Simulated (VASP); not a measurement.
Write the native input for VASP 6.6.1 that does the following.

| Property | Result |
| --- | --- |
| Task | single point |
| Functional | PBE |
| Dispersion | D3(BJ) |
| Potentials or basis | VASP PAW PBE potentials, release 64 (Al) |
| Cutoff | 400 eV |
| k mesh | 6 × 6 × 1 |
| Occupations | gaussian, width 0.1 eV |
| Spin | collinear spin |
| Starting moments | [1.0] μB |
| Dipole correction | yes |
| Further INCAR settings | ALGO = Normal; EDIFF = 1e-06; NBANDS = 12; NELMDL = -8 |

The structure of Al lies in POSCAR:

```
Al
1.0
    4.9199978400      0.0000000000      0.0000000000
   -2.4599989200      4.2608431200      0.0000000000
    0.0000000000      0.0000000000     33.3572998091
Al
1
Direct
    0.3126465177      0.9063232588      0.7707608462
```

The input as run:

INCAR

```
PREC = Accurate
ENCUT = 400
EDIFF = 1E-6
ISMEAR = 0
SIGMA = 0.1
LREAL = F
LASPH = T
NELM = 200
ALGO = Normal
ISIF = 2
LWAVE = F
LCHARG = F
ISPIN = 2
MAGMOM = 1
LORBIT = 11
LDIPOL = T
IDIPOL = 3
DIPOL = 0.5 0.5 0.771
GGA = PE
IVDW = 12
NBANDS = 12
GGA_COMPAT = F
NELMDL = -8
```

KPOINTS

```
Automatic mesh
0
Gamma
  6 6 1
```

Potentials or basis: VASP PAW PBE potentials, release 64 (Al).

Run with:

```bash
$ cat potpaw_PBE.64/Al/POTCAR > POTCAR
$ mpirun -np 1 vasp_std > vasp.out
```

Results of the run:

```json
{
 "Net moment": "0.66 μB per cell",
 "Site moments": "Al +0.08 μB",
 "Valence electrons inside the program's atomic spheres": "Al 0.74",
 "Dispersion energy per atom": "-0.085 eV"
}
```

Wall time 4.4 min on 1 thread of AMD EPYC (Zen 3) (shared host), peak memory 0.67 GiB.
